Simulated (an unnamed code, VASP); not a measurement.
## One calculation of Si4Cl, two programs

The input INCAR:

```
SYSTEM = Si4Cl
PREC = Accurate
ENCUT = 600
EDIFF = 1E-7
ISMEAR = 0
SIGMA = 0.1
LREAL = .False.
LASPH = .True.
NELM = 80
ALGO = Normal
ISIF = 3
LWAVE = .False.
LCHARG = .False.
GGA = PE
IBRION = 2
NSW = 90
EDIFFG = -0.04
```

File KPOINTS:

```
regular mesh
0
Gamma
  4 4 6
  0 0 0
```

POSCAR

```
Si4Cl
1.0
    3.5782451100     -3.8064745700      0.0000000000
    3.5782451100      3.8064745700      0.0000000000
    0.0000000000      0.0000000000      3.1837804900
Si Cl
4 1
Direct
    0.2796676500      0.2796676500      0.0000000000
    0.1815461400      0.8184538600      0.5000000000
    0.8184538600      0.1815461400      0.5000000000
    0.7203323500      0.7203323500      0.0000000000
    0.0000000000      0.0000000000      0.0000000000
```

Input for the unnamed code:

```yaml
crystal:
  lattice:
    - [3.57824511, -3.80647457, 0.0]
    - [3.57824511, 3.80647457, 0.0]
    - [0.0, 0.0, 3.18378049]
  atoms:
    - { symbol: Si, position: [0.27966765, 0.27966765, 0.0] }
    - { symbol: Si, position: [0.18154614, 0.81845386, 0.5] }
    - { symbol: Si, position: [0.81845386, 0.18154614, 0.5] }
    - { symbol: Si, position: [0.72033235, 0.72033235, 0.0] }
    - { symbol: Cl, position: [0.0, 0.0, 0.0] }
basis:
  ecutwfc: 420
kpoints:
  mp_grid: { grid: [4, 4, 6] }
hamiltonian:
  xc: pbe
scf:
  occupations: { method: gaussian, width: 0.1 }
  lower_state_search: "off"
output:
  forces: true
  stress: true
  eigenvalues: true
relax:
  adjacent_minimum: "off"
  f_tol: 0.04
  max_steps: 70
  cell: { stress_tol: 0.4 }
```

Change from the starting cell: species swapped into the OsCl4 type (Cmmm, No. 65).

Alike in both runs: task relaxation of cell and atoms; functional PBE; k mesh 4 × 4 × 6; occupations gaussian, width 0.1 eV; no spin polarisation.

|  | VASP | unnamed code |
| --- | --- | --- |
| version | VASP 6.6.1 | unnamed code |
| potentials or method | VASP PAW PBE potentials, release 64 (Si, Cl), cutoff 600 eV | scalar-relativistic, plane waves, PAW |
| valence electrons in the cell | 23 | 23 |

The unnamed code gave:

```
gap on the k mesh at the Fermi level, each at its own relaxed structure (eV) : none
relaxed volume (Å³/atom)                                                     : 24.65
relaxed cell length with the largest relative difference (Å)                 : 3.260
```

Q: What did VASP give for the same quantities?

A: gap on the k mesh at the Fermi level, each at its own relaxed structure (eV): none; relaxed volume (Å³/atom): 22.98; relaxed cell length with the largest relative difference (Å): 3.076.

A gap of «none» marks a metal or a gap that the smearing closes. One of these differences is far larger than is usual between the two programs; its cause wasn't traced.

Noted on VASP's run: the volume moved by over 15 %.

Run times:

- unnamed code: 31 s of wall time on 1 thread of an Intel Xeon 6975P-C (Granite Rapids), started by `dft run input.yaml --threads 1 --pin off --max-ram 2560MiB --backend cpu --events-out ev --progress --plain --runs-dir out`.

Each time is that of a single run on a host shared with other jobs, which can slow it. The unnamed code's time covers its whole relaxation, of 19 steps. The unnamed code was a development build.
